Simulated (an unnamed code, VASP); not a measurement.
## Fe2Ge in VASP and in the unnamed code

File INCAR:

```
ALGO = Fast
EDIFF = 1E-6
ENCUT = 520
GGA = PS
ISIF = 2
ISMEAR = -1
ISPIN = 2
LASPH = True
LCHARG = False
LMAXMIX = 4
LORBIT = 11
LREAL = False
LWAVE = False
MAGMOM = 0 3 3
NBANDS = 26
NELM = 150
PREC = Accurate
SIGMA = 0.05
```

The input KPOINTS:

```
k-points
0
Gamma
  7 7 10
```

Contents of POSCAR:

```
Fe2Ge
1.0
    4.2452946954      0.0000000000      0.0000000000
   -2.1226473477      3.6765330528      0.0000000000
    0.0000000000      0.0000000000      2.6779784113
Ge Fe
1 2
Direct
    0.0000000000      0.0000000000      0.0000000000
    0.3333333333      0.6666666667      0.5000000000
    0.6666666667      0.3333333333      0.5000000000
```

File input.yaml:

```yaml
crystal:
  lattice:
    - [4.2452946954, 0.0, 0.0]
    - [-2.1226473477, 3.6765330528, 0.0]
    - [0.0, 0.0, 2.6779784113]
  atoms:
    - { symbol: Ge, position: [0.0, 0.0, 0.0] }
    - { symbol: Fe, position: [0.3333333333, 0.6666666667, 0.5], spin: 3.0 }
    - { symbol: Fe, position: [0.6666666667, 0.3333333333, 0.5], spin: 3.0 }
hamiltonian:
  xc: pbesol
  pseudopotentials: { kind: paw }
magnetization:
  spin_polarized: true
kpoints:
  mp_grid: { grid: [7, 7, 10] }
scf:
  occupations: { method: fermi_dirac, width: 0.05 }
output:
  forces: true
  stress: true
  eigenvalues: true
  write_density: true
  write_potential: true
  elf: true
  volumetric_format: npy
```

Alike in both runs: task single point; functional PBEsol; k mesh 7 × 7 × 10; occupations fermi-dirac, width 0.05 eV; collinear spin.

|  | VASP | unnamed code |
| --- | --- | --- |
| version | VASP 6.6.1 | unnamed code |
| potentials or method | VASP PAW PBE potentials, release 64 (Ge_d, Fe) | unnamed-code PAW |
| plane-wave cutoff (eV) | 520 | 420 |
| valence electrons in the cell | 30 | 46 |

VASP gave:

- gap on the k mesh at the Fermi level (eV): none
- pressure (GPa): -12.7
- traceless stress, the component that is largest in VASP (GPa): 0.02
- net moment per atom (μB): 1.76
- size of the moment on the site where the two differ most (μB): 2.59

Q: Which values does the unnamed code return?

A: gap on the k mesh at the Fermi level (eV): none; pressure (GPa): -12.6; traceless stress, the component that is largest in VASP (GPa): -0.08; net moment per atom (μB): 1.76; size of the moment on the site where the two differ most (μB): 2.57.

VASP's potentials were made for PBE, not for PBEsol. Site moments also hang on the region over which each program counts them. A gap of «none» marks a metal or a gap that the smearing closes. VASP's potentials hold 30 valence electrons a cell and the unnamed code's 46, so a difference there can come from the potentials and not from the codes.

Time and hardware:

|  | VASP | unnamed code |
| --- | --- | --- |
| wall time | not given | 8.4 s |
| run on | 1 core | 1 thread |
| processor | Intel Xeon 8259CL | Intel Xeon at 2.3 GHz |
| launch command | `mpirun -np 1 vasp_std > vasp.out` | `dft run input.yaml --threads 1 --pin off --max-ram 3584MiB --backend cpu --events-out ev --progress --plain --runs-dir out` |

Each run was timed once on a host shared with other jobs, which can slow it. A time includes anything else that the run computed. The unnamed code was a development build. These times show the scale of the cost.
